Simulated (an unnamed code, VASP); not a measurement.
# Cd4SeS3: VASP beside the unnamed code

```xyz
8
Lattice="3.7977 0.0000 0.0000 0.0000 3.7977 0.0000 0.0000 0.0000 13.1584" Properties=species:S:1:pos:R:3 pbc="T T T"
Cd    1.8989    0.0000   11.4034
Cd    1.8989    0.0000    4.9727
Cd    0.0000    1.8989    8.1857
Cd    0.0000    1.8989    1.7551
Se    0.0000    0.0000    0.0000
S     0.0000    0.0000    6.5792
S     0.0000    0.0000    9.7916
S     0.0000    0.0000    3.3668
```

Alike in both runs: task relaxation of cell and atoms; functional PBE; k mesh 3 × 3 × 1; occupations gaussian, width 0.15 eV; no spin polarisation.

|  | VASP | unnamed code |
| --- | --- | --- |
| version | VASP 6.6.1 | unnamed code |
| potentials or method | VASP PAW PBE potentials, release 64 (Cd, Se, S) | scalar-relativistic, plane waves, PAW |
| plane-wave cutoff (eV) | 500 | 420 |
| valence electrons in the cell | 72 | 114 |

The unnamed code gave:

```
gap on the k mesh at the Fermi level, each at its own relaxed structure (eV)  : none
relaxed volume (Å³/atom)                                                      : 28.07
relaxed length of the cell vector where the two differ most in proportion (Å) : 14.321
```

Task: Which values does VASP return?

Result: gap on the k mesh at the Fermi level, each at its own relaxed structure (eV): none; relaxed volume (Å³/atom): 28.11; relaxed length of the cell vector where the two differ most in proportion (Å): 14.244.

A gap of «none» marks a metal or a gap that the smearing closes. VASP's potentials hold 72 valence electrons a cell and the unnamed code's 114, so a difference there can come from the potentials and not from the codes.

The k mesh is coarse, so the values compare programs but aren't converged. Noted on VASP's run: the volume moved by over 15 %.

Time and hardware:

|  | VASP | unnamed code |
| --- | --- | --- |
| wall time | not given | 13 s |
| run on | 1 core | 1 thread |
| processor | Intel Xeon 8481C | Intel Xeon 6975P-C (Granite Rapids) |
| launch command | `mpirun -np 1 vasp_std > vasp.out` | `dft run input.yaml --threads 1 --pin off --max-ram 2560MiB --backend cpu --events-out ev --progress --plain --runs-dir out` |

Each time is that of a single run on a host shared with other jobs, which can slow it. The unnamed code's time covers its whole relaxation, of 5 steps. The unnamed code was a development build. These times show the scale of the cost.
